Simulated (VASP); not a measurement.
# SnO2 in VASP: single point with PBE+D3(BJ)

Aim: the single point of SnO2 with PBE+D3(BJ).

Program: VASP 6.6.1. These are calculated values, not measurements. Logs are shortened: lines on timing, memory, paths and dates and some standing lists are left out, and cuts for length are marked.

### 1 The cell of the first run

The cell holds a slab with vacuum, 6 atoms: a = 3.090 Å, b = 3.090 Å, c = 22.421 Å, α = 90.00°, β = 90.00°, γ = 120.00°.

### 2 Single point, PBE+D3(BJ), collinear spin, zero start

Contents of INCAR:

```
PREC     = Accurate       # precision mode
ENCUT    = 520            # plane-wave cutoff, eV
EDIFF    = 1E-6           # SCF threshold, eV
ISMEAR   = 0              # smearing method
SIGMA    = 0.05           # smearing width, eV
LREAL    = F              # projectors in reciprocal space
LASPH    = T              # aspherical terms in the spheres
NELM     = 200            # most SCF steps
ALGO     = Normal         # electronic algorithm
ISIF     = 2              # what is computed and relaxed
LWAVE    = F              # write WAVECAR
LCHARG   = F              # write CHGCAR
ISPIN    = 2              # spin polarisation
MAGMOM   = 0 0 0 0 0 0    # initial moments
LORBIT   = 11             # projections on sites
LDIPOL   = T            
IDIPOL   = 3            
DIPOL    = 0.5 0.5 0.386
GGA      = PE             # functional
IVDW     = 12             # dispersion correction
NBANDS   = 39             # bands
GGA_COMPAT= F            
NELMDL   = -8
```

Contents of KPOINTS:

```
regular mesh
0
Gamma
  9 9 1
```

Contents of POSCAR:

```
SnO2
1.0
    3.0899079912      0.0000000000      0.0000000000
   -1.5449539956      2.6759388157      0.0000000000
    0.0000000000      0.0000000000     22.4214622720
Sn O
2 4
Direct
    0.0000000000      0.0000000000      0.2555750155
    0.8888888889     -0.8888888889      0.5169643515
    0.3333333333      0.6666666667      0.3104494725
    0.3333333333      0.6666666667      0.2007005585
    1.2222222222     -0.2222222222      0.5718388086
    1.2222222222     -0.2222222222      0.4620898945
```

Potentials or basis: VASP PAW PBE potentials, release 64 (Sn_d, O).

On the command line:

```console
> cat potpaw_PBE.64/Sn_d/POTCAR potpaw_PBE.64/O/POTCAR > POTCAR
> mpirun -np 1 vasp_std > vasp.out
```

OUTCAR:

```text
PREC = Accurate
   ENCUT = 520
   EDIFF = 1E-6
   ISMEAR = 0
   LREAL = F
   LASPH = T
   NELM = 200
   ISIF = 2
   ISPIN = 2
   LORBIT = 11
   GGA = PE
   IVDW = 12
   NELMDL = -8
 IVDW          = 12

 ion  position               nearest neighbor table
   1  0.000  0.000  0.256-   3 2.17   4 2.17   3 2.17   4 2.17   3 2.17   4 2.17
   2  0.889  0.111  0.517-   6 2.17   6 2.17   6 2.17   5 2.17   5 2.17   5 2.17
   3  0.333  0.667  0.310-   1 2.17   1 2.17   1 2.17
   4  0.333  0.667  0.201-   1 2.17   1 2.17   1 2.17
   5  0.222  0.778  0.572-   2 2.17   2 2.17   2 2.17
   6  0.222  0.778  0.462-   2 2.17   2 2.17   2 2.17

  LATTYP: Found a hexagonal cell.
 ALAT       =     3.0899079912
 C/A-ratio  =     7.2563527250

  Lattice vectors:

 A1 = (   3.0899079912,   0.0000000000,   0.0000000000)
 A2 = (  -1.5449539956,   2.6759388157,   0.0000000000)
 A3 = (   0.0000000000,   0.0000000000,  22.4214622720)

Analysis of symmetry for initial positions (statically):
=====================================================================
 Subroutine PRICEL returns:
 Original cell was already a primitive cell.

 Routine SETGRP: Setting up the symmetry group for a
 hexagonal supercell.

 Subroutine GETGRP returns: Found  2 space group operations
 (whereof  2 operations were pure point group operations)
 out of a pool of 24 trial point group operations.

The static configuration has the point symmetry C_1h.

Analysis of symmetry for dynamics (positions and initial velocities):
=====================================================================
 Subroutine PRICEL returns:
 Original cell was already a primitive cell.

 Routine SETGRP: Setting up the symmetry group for a
 hexagonal supercell.

 Subroutine GETGRP returns: Found  2 space group operations
 (whereof  2 operations were pure point group operations)
 out of a pool of 24 trial point group operations.

The dynamic configuration has the point symmetry C_1h.

Analysis of structural, dynamic, and magnetic symmetry:
=====================================================================
 Subroutine PRICEL returns:
 Original cell was already a primitive cell.

 Routine SETGRP: Setting up the symmetry group for a
 hexagonal supercell.

 Subroutine GETGRP returns: Found  2 space group operations
 (whereof  2 operations were pure point group operations)
 out of a pool of 24 trial point group operations.

The overall configuration has the point symmetry C_1h.

 Subroutine INISYM returns: Found  2 space group operations
 (whereof  2 operations are pure point group operations),
 and found     1 'primitive' translations

----------------------------------------------------------------------------------------

                                     Primitive cell

  volume of cell :     185.3897

  direct lattice vectors                    reciprocal lattice vectors
     3.089907991  0.000000000  0.000000000     0.323634232  0.186850311  0.000000000
    -1.544953996  2.675938816  0.000000000     0.000000000  0.373700622  0.000000000
     0.000000000  0.000000000 22.421462272     0.000000000  0.000000000  0.044600124

  length of vectors
     3.089907991  3.089907991 22.421462272     0.373700622  0.373700622  0.044600124

  position of ions in fractional coordinates (direct lattice)
     0.000000000  0.000000000  0.255575015
     0.888888889  0.111111111  0.516964352
     0.333333333  0.666666667  0.310449472
     0.333333333  0.666666667  0.200700559
     0.222222222  0.777777778  0.571838809
     0.222222222  0.777777778  0.462089894

  ion indices of the primitive-cell ions
   primitive index   ion index
                 1           1
                 2           2
                 3           3
                 4           4
                 5           5
                 6           6

----------------------------------------------------------------------------------------

 KPOINTS: regular mesh

Automatic generation of k-mesh.
 Grid dimensions read from file:
 generate k-points for:    9    9    1

 Generating k-lattice:

  Cartesian coordinates                     Fractional coordinates (reciprocal lattice)
     0.035959359  0.020761146  0.000000000     0.111111111  0.000000000  0.000000000
     0.000000000  0.041522291  0.000000000     0.000000000  0.111111111  0.000000000
     0.000000000  0.000000000  0.044600124     0.000000000  0.000000000  1.000000000

  Length of vectors
     0.041522291  0.041522291  0.044600124

  Shift w.r.t. Gamma in fractional coordinates (k-lattice)
     0.000000000  0.000000000  0.000000000

 Subroutine IBZKPT returns following result:
 ===========================================

 Found     25 irreducible k-points:

 Following reciprocal coordinates:
            Coordinates               Weight
  0.000000  0.000000  0.000000      1.000000
  0.111111  0.000000  0.000000      4.000000
 -0.111111  0.111111  0.000000      2.000000
  0.222222 -0.000000  0.000000      4.000000
 -0.222222  0.222222  0.000000      2.000000
  0.333333  0.000000  0.000000      4.000000
[... 16 lines left out ...]
 -0.222222 -0.444444  0.000000      4.000000
  0.444444  0.333333  0.000000      4.000000
   k-points           NKPTS =     25   k-points in BZ     NKDIM =     25   number of bands    NBANDS=     39
   number of dos      NEDOS =    301   number of ions     NIONS =      6
   total plane-waves  NPLWV =  96768
   dimension x,y,z NGX =    24 NGY =   24 NGZ =  168
   dimension x,y,z NGXF=    48 NGYF=   48 NGZF=  336
   ions per type =               2   4
   NGX,Y,Z   is equivalent  to a cutoff of  12.91, 12.91, 12.46 a.u.
   NGXF,Y,Z  is equivalent  to a cutoff of  25.83, 25.83, 24.91 a.u.
 SYSTEM =  unknown system
   PREC   = accura    normal or accurate (medium, high low for compatibility)
   ISTART =      0    job   : 0-new  1-cont  2-samecut
   ICHARG =      2    charge: 1-file 2-atom 10-const
   ISPIN  =      2    spin polarized calculation?
   LNONCOLLINEAR =      F non collinear calculations
   LSORBIT =      F    spin-orbit coupling
   LASPH  =      T    aspherical Exc in radial PAW
   ENCUT  =  520.0 eV  38.22 Ry    6.18 a.u.   5.75  5.75 41.69*2*pi/ulx,y,z
   NELM   =    200;   NELMIN=  2; NELMDL= -8     # of ELM steps
   EDIFF  = 0.1E-05   stopping-criterion for ELM
   LREAL  =      F    real-space projection
   EDIFFG = 0.1E-04   stopping-criterion for IOM
   NSW    =      0    number of steps for IOM
   IBRION =     -1    ionic relax: 0-MD 1-quasi-New 2-CG
   NFREE  =      0    steps in history (QN), initial steepest desc. (CG)
   ISIF   =      2    stress and relaxation
   ISYM   =      2    0-nonsym 1-usesym 2-fastsym
   POTIM  = 0.5000    time-step for ionic-motion
   TEBEG  =    0.0;   TEEND  =   0.0 temperature during run
   PSTRESS=    0.0 pullay stress
   NELECT =      52.0000    total number of electrons
   NUPDOWN=      -1.0000    fix difference up-down
   EMIN   =  10.00;   EMAX   =-10.00  energy-range for DOS
   EFERMI =   0.00;   METHOD = LEGACY
   ISMEAR =     0;   SIGMA  =   0.05  broadening in eV -4-tet -1-fermi 0-gaus
   EFERMI_NEDOS =   21; number of points for ismear=-14 and -15
   IALGO  =     38    algorithm
   IMIX   =      4    mixing-type and parameters
     AMIX     =   0.40;   BMIX     =  1.00
     AMIX_MAG =   1.60;   BMIX_MAG =  1.00
  volume/ion in A,a.u.               =      30.90       208.51
  Fermi-wavevector in a.u.,A,eV,Ry     =   1.071636  2.025099 15.624988  1.148404
  Thomas-Fermi vector in A             =   2.207382
   LORBIT       =     11    0 simple, 1 ext, 2 COOP (PROOUT), +10 PAW based schemes
   GGA     = PE    functional components
   LHFCALC =     F    Hartree Fock is set to
   AEXX    =    0.0000 exact exchange contribution
   IVDW    =    12    specifies the selected vdW correction
   LEPSILON=     F    determine dielectric tensor
   LRPA    =     F    only Hartree local field effects (RPA)
 spin polarized calculation
 Gauss-broadening in eV      SIGMA  =   0.05
  energy-cutoff  :      520.00
  volume of cell :      185.39
 maximum number of plane-waves:      5018
   NGX = 11   NGY = 11   NGZ = 83

 number of electron      52.0000007 magnetization      -0.0000000

 number of electron      52.0000007 magnetization       0.0000000

 dipolmoment           0.000000      0.000000     -0.000005 electrons x Angstroem

 Free energy of the ion-electron system (eV)
  ---------------------------------------------------
  ext. energy  EPLUGINS =         0.00000000
  ---------------------------------------------------
  free energy    TOTEN  =       -33.45169657 eV

  energy without entropy =      -33.45169657  energy(sigma->0) =      -33.45169657

 E-fermi :  -2.4392     XC(G=0):  -5.1097

 val. band max:       -2.7080409902   @ k =   0.3333   0.3333   0.0000
 cond. band min:      -2.2025627069   @ k =   0.0000   0.0000   0.0000
 fundamental gap:      0.5054782833
 Fermi energy:        -2.4392448981

 spin component 1

 k-point     1 :       0.0000    0.0000    0.0000
  band No.  band energies     occupation
      1     -23.5302      1.00000
      2     -23.5302      1.00000
      3     -23.5297      1.00000
      4     -23.5297      1.00000
      5     -23.4660      1.00000
      6     -23.4656      1.00000
[... 30 lines left out ...]
     37       8.3185      0.00000
     38       8.3221      0.00000
[... 941 lines left out ...]
     37       9.7658      0.00000
     38      10.5537      0.00000

 [... further k-points ...]

 spin component 2

 k-point     1 :       0.0000    0.0000    0.0000
  band No.  band energies     occupation
      1     -23.5302      1.00000
      2     -23.5302      1.00000
      3     -23.5297      1.00000
      4     -23.5297      1.00000
      5     -23.4660      1.00000
      6     -23.4656      1.00000
[... 30 lines left out ...]
     37       8.3185      0.00000
     38       8.3221      0.00000
[... 941 lines left out ...]
     37       9.7658      0.00000
     38      10.5536      0.00000

 [... further k-points ...]

 [bands above 38 left out]

------------------------ aborting loop because EDIFF is reached ----------------------------------------

 vacuum level on the upper side and lower side of the slab       (xc-potential included)         0.002         0.002

 Edisp (eV)   -0.83920

 E8    (eV) :    -0.3409

  FORCE on cell =-STRESS in cart. coord.  units (eV):
  Direction    XX          YY          ZZ          XY          YZ          ZX
  --------------------------------------------------------------------------------------
  -------------------------------------------------------------------------------------
  Total       0.28929     0.28450    -0.04111    -0.00415     0.00921    -0.01595
  in kB       2.50015     2.45873    -0.35527    -0.03587     0.07958    -0.13784
  external pressure =        1.53 kB  Pullay stress =        0.00 kB

 VOLUME and BASIS-vectors are now :
 -----------------------------------------------------------------------------
  energy-cutoff  :      520.00
  volume of cell :      185.39
      direct lattice vectors                 reciprocal lattice vectors
     3.089907991  0.000000000  0.000000000     0.323634232  0.186850311  0.000000000
    -1.544953996  2.675938816  0.000000000     0.000000000  0.373700622  0.000000000
     0.000000000  0.000000000 22.421462272     0.000000000  0.000000000  0.044600124

 POSITION                                       TOTAL-FORCE (eV/Angst)
 -----------------------------------------------------------------------------------
      0.00000      0.00000      5.73037         0.000699     -0.000404      0.033714
      2.57492      0.29733     11.59110         0.000035     -0.000020     -0.033200
     -0.00000      1.78396      6.96073         0.006156     -0.003554      0.090304
     -0.00000      1.78396      4.50000        -0.000988      0.000571     -0.070243
     -0.51498      2.08129     12.82146         0.001118     -0.000646      0.069684
     -0.51498      2.08129     10.36073        -0.007020      0.004053     -0.090258
 -----------------------------------------------------------------------------------
    total drift:                               -0.000061      0.000036      0.003705

  FREE ENERGIE OF THE ION-ELECTRON SYSTEM (eV)
  ---------------------------------------------------
  free  energy   TOTEN  =       -34.2908931664 eV

  energy  without entropy=      -34.2908931664  energy(sigma->0) =      -34.29089317

 vacuum level on the upper side and lower side of the slab         5.706         5.706

 total charge

# of ion       s       p       d       tot
------------------------------------------
    1        0.957   1.036  10.252  12.245
    2        0.957   1.036  10.252  12.245
    3        1.593   3.345   0.000   4.938
    4        1.593   3.345   0.000   4.938
    5        1.593   3.345   0.000   4.938
    6        1.593   3.345   0.000   4.938
--------------------------------------------------
tot          8.285  15.451  20.504  44.240

 magnetization (x)

# of ion       s       p       d       tot
------------------------------------------
    1        0.000  -0.000  -0.000  -0.000
    2        0.000  -0.000  -0.000  -0.000
    3       -0.000   0.000   0.000  -0.000
    4       -0.000   0.000   0.000   0.000
    5        0.000   0.000   0.000   0.000
    6        0.000   0.000   0.000   0.000
--------------------------------------------------
tot          0.000   0.000  -0.000   0.000
```

Wall time 9 min (1 thread of Oxide Virtual Turin-like, shared host); peak memory 0.49 GiB.

Results:

| Property | Result |
| --- | --- |
| Free energy | -34.2909 eV |
| Largest force | 0.091 eV/Å |
| Band gap on the k mesh | 0.51 eV (least direct gap 1.14 eV) |
| Net moment | 0.00 μB per cell |
| Valence electrons inside the program's atomic spheres | Sn 12.24; O 4.94 |
| Dispersion energy per atom | -0.140 eV |

Forces on the atoms (eV/Å):
```
Sn   0.001  0.000  0.034
Sn   0.000  0.000 -0.033
O    0.006 -0.004  0.090
O   -0.001  0.001 -0.070
O    0.001 -0.001  0.070
O   -0.007  0.004 -0.090
```

Caveat: semilocal functionals underestimate gaps, and a narrow one can read as zero; spin-orbit coupling is left out, which moves the levels of the heavy elements.
